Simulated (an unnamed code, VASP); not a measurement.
Cs in VASP and in the unnamed code

INCAR

```
SYSTEM = Cs
ALGO     = Normal         ! electronic algorithm
EDIFF    = 1E-6           ! SCF threshold, eV
ENCUT    = 500            ! plane-wave cutoff, eV
GGA      = PS             ! functional
GGA_COMPAT= .False.      
ISIF     = 2              ! what is computed and relaxed
ISMEAR   = 0              ! smearing method
LASPH    = .True.         ! aspherical terms in the spheres
LCHARG   = .False.        ! write CHGCAR
LREAL    = .False.        ! projectors in reciprocal space
LWAVE    = .False.        ! write WAVECAR
NBANDS   = 10             ! bands
NELM     = 120            ! most SCF steps
PREC     = Accurate       ! precision mode
SIGMA    = 0.05           ! smearing width, eV
```

KPOINTS

```
k-points
0
Gamma
  10 10 10
  0 0 0
```

The input POSCAR:

```
Cs
1.0
    0.0000000000      3.7026327097      3.7026327097
    3.7026327097      0.0000000000      3.7026327097
    3.7026327097      3.7026327097      0.0000000000
Cs
1
Direct
    0.0000000000      0.0000000000      0.0000000000
```

Input for the unnamed code:

```yaml
crystal:
  lattice:
    - [0.0, 3.7026327097, 3.7026327097]
    - [3.7026327097, 0.0, 3.7026327097]
    - [3.7026327097, 3.7026327097, 0.0]
  atoms:
    - { symbol: Cs, position: [0.0, 0.0, 0.0] }
basis:
  ecutwfc: 420
  ecutrho_ratio: 4
kpoints:
  mp_grid: { grid: [10, 10, 10] }
hamiltonian:
  xc: pbesol
scf:
  occupations: { method: gaussian, width: 0.05 }
output:
  forces: true
  stress: true
  eigenvalues: true
```

Alike in both runs: task single point; functional PBEsol; k mesh 10 × 10 × 10; occupations gaussian, width 0.05 eV; no spin polarisation.

|  | VASP | unnamed code |
| --- | --- | --- |
| version | VASP 6.6.1 | unnamed code |
| potentials or method | VASP PAW PBE potentials, release 64 (Cs_sv) | scalar-relativistic, plane waves, PAW |
| plane-wave cutoff (eV) | 500 | 420 |
| valence electrons in the cell | 9 | 9 |

|  | VASP | unnamed code | unnamed code less VASP |
| --- | --- | --- | --- |
| gap on the k mesh at the Fermi level (eV) | none | none | - |
| pressure (GPa) | 0.2 | 0.2 | +0.01 |

VASP's potentials were made for PBE, not for PBEsol. A gap of «none» marks a metal or a gap that the smearing closes.

Spin-orbit coupling is off throughout.

Cost of the runs:

- unnamed code: 4.8 s of wall time on 1 thread of an Arm Neoverse N1, started by `dft run input.yaml --threads 1 --pin off --max-ram 2560MiB --backend cpu --events-out ev --progress --plain --runs-dir out`.

Each run was timed once on a host shared with other jobs, which can slow it. A time includes anything else that the run computed. The unnamed code was a development build. These times show the scale of the cost.
